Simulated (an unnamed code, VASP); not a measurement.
## CsCl in VASP and in the unnamed code

Contents of POSCAR:

```
CsCl
1.0
    0.0000000000      3.9056403016      3.9056403016
    3.9056403016      0.0000000000      3.9056403016
    3.9056403016      3.9056403016      0.0000000000
Cs Cl
1 1
Direct
    0.0000000000      0.0000000000      0.0000000000
    0.2500000000      0.2500000000      0.2500000000
```

File INCAR.step1:

```
SYSTEM = CsCl
  PREC = Accurate
  ENCUT = 550
  ISMEAR = 0
  SIGMA = 0.01
  LREAL = .FALSE.
  LASPH = .TRUE.
  NELM = 120
  NBANDS = 15
  GGA = PE
  ALGO = Normal
  EDIFF = 1E-5
  LWAVE = .TRUE.
  LCHARG = .FALSE.
  GGA_COMPAT = .FALSE.
```

Contents of INCAR.step2:

```
SYSTEM = CsCl
  PREC = Accurate
  ENCUT = 550
  EDIFF = 1E-6
  ISMEAR = 0
  SIGMA = 0.01
  LREAL = .FALSE.
  LASPH = .TRUE.
  NELM = 120
  ALGO = Normal
  ISIF = 2
  LWAVE = .FALSE.
  LCHARG = .TRUE.
  METAGGA = R2SCAN
  LMIXTAU = .TRUE.
  LELF = .TRUE.
  LVHAR = .TRUE.
  NBANDS = 15
  ISTART = 1
  GGA_COMPAT = .FALSE.
```

File KPOINTS:

```
Automatic mesh
0
G
  4 4 4
  0 0 0
```

Input for the unnamed code:

```yaml
crystal:
  lattice:
    - [0.0, 3.9056403016, 3.9056403016]
    - [3.9056403016, 0.0, 3.9056403016]
    - [3.9056403016, 3.9056403016, 0.0]
  atoms:
    - { symbol: Cs, position: [0.0, 0.0, 0.0] }
    - { symbol: Cl, position: [0.25, 0.25, 0.25] }
kpoints:
  mp_grid: { grid: [4, 4, 4] }
hamiltonian:
  xc: r2scan
scf:
  occupations: { method: fixed }
output:
  optics:
    e_range: [0, 19]
    de: 0.05
    sigma: 0.1
    bands: { spectra_wanted_up_to: 19 }
  write_density: true
  write_potential: true
  elf: true
  volumetric_format: npy
```

Alike in both runs: task single point; functional r2SCAN; k mesh 4 × 4 × 4; no spin polarisation.

|  | VASP | unnamed code |
| --- | --- | --- |
| version | VASP 6.6.1 | unnamed code |
| potentials or method | VASP PAW PBE potentials, release 64 (Cs_sv, Cl) | plane waves, PAW |
| plane-wave cutoff (eV) | 550 | 500 |
| occupations | gaussian, width 0.01 eV | fixed |
| valence electrons in the cell | 16 | 16 |

|  | VASP | unnamed code | unnamed code less VASP |
| --- | --- | --- | --- |
| gap on the k mesh at the Fermi level (eV) | 4.93 | 4.93 | +0.006 |

VASP's potentials were made for PBE, not for r2SCAN. The unnamed code's warnings: xc potential rough in thin density.

Spin-orbit coupling is off throughout.

Time and hardware:

- unnamed code: 11 s of wall time on 4 threads of an Arm Neoverse V1, started by `dft run input.yaml --threads 4 --pin off --max-ram 3686MiB --backend cpu --events-out ev --progress --plain --runs-dir out`.

Each run was timed once on a shared host, so it is rough. A time includes anything else that the run computed. The unnamed code was a development build.
